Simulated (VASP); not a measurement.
A run of VASP 6.6.1 is set up as follows.

Contents of INCAR:

```
SYSTEM = Be
PREC = Accurate
ENCUT = 520
EDIFF = 1E-7
ISMEAR = -1
SIGMA = 0.1
LREAL = .False.
LASPH = .True.
NELM = 80
ALGO = Normal
ISIF = 2
LWAVE = .False.
LCHARG = .False.
GGA = PS
NBANDS = 9
```

Contents of KPOINTS:

```
Automatic mesh
0
Gamma
  24 24 12
  0 0 0
```

POSCAR

```
Be
1.0
    2.1520676201      0.0000000000      0.0000000000
   -1.0760338101      1.8637452296      0.0000000000
    0.0000000000      0.0000000000      3.4091684359
Be
2
Direct
    0.3333333333      0.6666666667      0.2500000000
    0.6666666667      0.3333333333      0.7500000000
```

Potentials or basis: VASP PAW PBE potentials, release 64 (Be).

Run with:

```sh
$ cat potpaw_PBE.64/Be/POTCAR > POTCAR
$ mpirun -np 1 vasp_std > vasp.out
```

Problem. What does it give for the band gap on the k mesh?

Solution. Zero (bands 2 and 3 overlap by 2.23 eV).

Problem. What does it give for the pressure?

Solution. 21.7 GPa.

Stress tensor (GPa, compression positive):
```
21.71  0.00  0.00
 0.00 21.71  0.00
 0.00  0.00 21.79
```

Caveat: the cell stands under pressure; the PAW data sets were made with another functional, which shifts forces and pressure a little.

Timing: the PBEsol single point behind this (2 atoms in its input) took 34 s on one MPI rank of virtual AMD Turin. The host was shared with other jobs.
